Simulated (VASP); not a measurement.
Hf4Si3O16 (a cell with a defect): single point with PBE

Hf4Si3O16 (a cell with a defect):

```
Hf Si O
1.0
     6.64653    0.00000    0.00000
     0.00000    6.64653    0.00000
     0.00000    0.00000    6.01473
Hf Si O
4 3 16
Direct
  0.97821 0.00030 0.04100
  0.48768 0.50076 0.45082
  0.05362 0.50029 0.18294
  0.48696 0.00064 0.75353
  0.55701 0.50059 0.93568
  0.49067 0.00064 0.26478
  0.98245 0.00067 0.51912
  0.95361 0.81225 0.35266
  0.46678 0.27620 0.86260
  0.19973 0.50053 0.49899
  0.66441 0.00050 0.08107
  0.28041 0.00039 0.14585
  0.69695 0.50045 0.69334
  0.95347 0.18905 0.35269
  0.46674 0.72488 0.86214
  0.35643 0.50075 0.13215
  0.80927 0.00062 0.71064
  0.03942 0.71868 0.95527
  0.52187 0.18642 0.43331
  0.03956 0.28208 0.95549
  0.52206 0.81491 0.43335
  0.19608 0.00066 0.64382
  0.71379 0.50067 0.15360
```

```json
{"Program": "VASP 6.6.1", "Task": "single point", "Functional": "PBE", "Potentials or basis": "VASP PAW PBE potentials, release 64 (Hf_pv, Si, O)", "Cutoff": "520 eV", "k mesh": "1 × 1 × 1", "Occupations": "fermi-dirac, width 0.01 eV", "Spin": "no spin polarisation"}
```

| Property | Result |
| --- | --- |
| Largest force | 0.198 eV/Å |

Forces on the atoms (eV/Å):
```
Hf   0.030 -0.003  0.036
Hf   0.002 -0.004 -0.057
Hf   0.060  0.007 -0.062
Hf  -0.017 -0.005  0.016
Si  -0.028  0.003  0.023
Si   0.004 -0.002  0.001
Si   0.015 -0.004  0.043
O    0.019 -0.060 -0.134
O    0.013 -0.178 -0.080
O    0.066  0.000 -0.126
O    0.134  0.001 -0.112
O   -0.181  0.002 -0.080
O   -0.084  0.000 -0.136
O    0.021  0.062 -0.135
O    0.014  0.177 -0.079
O   -0.104  0.000  0.150
O   -0.105  0.000  0.111
O   -0.029  0.039  0.143
O   -0.024  0.134  0.091
O   -0.026 -0.036  0.133
O   -0.024 -0.133  0.093
O    0.164  0.000  0.071
O    0.081 -0.001  0.091
```

Levels at points of the mesh, in eV from the Fermi level:
```csv
k point,band 72,band 73,band 74,band 75,band 76,band 77,band 78,band 79,band 80,band 81
"(0.00, 0.00, 0.00)",-1.10,-1.02,-0.58,-0.54,-0.30,4.24,4.34,4.36,4.66,4.69
```

Wall time 44 s on 1 thread of Intel Xeon 8481C, on a shared host, peak memory 0.32 GiB.

Caveat: the k points lie up to 1.04 Å⁻¹ apart, too coarse for converged energies, forces and pressures; the cell carries a net charge on a neutralising background, which shifts energy and pressure; the cell is charged against a uniform background, so pressure and absolute levels hang on convention; spin-orbit coupling is left out, which moves the levels of the heavy elements.
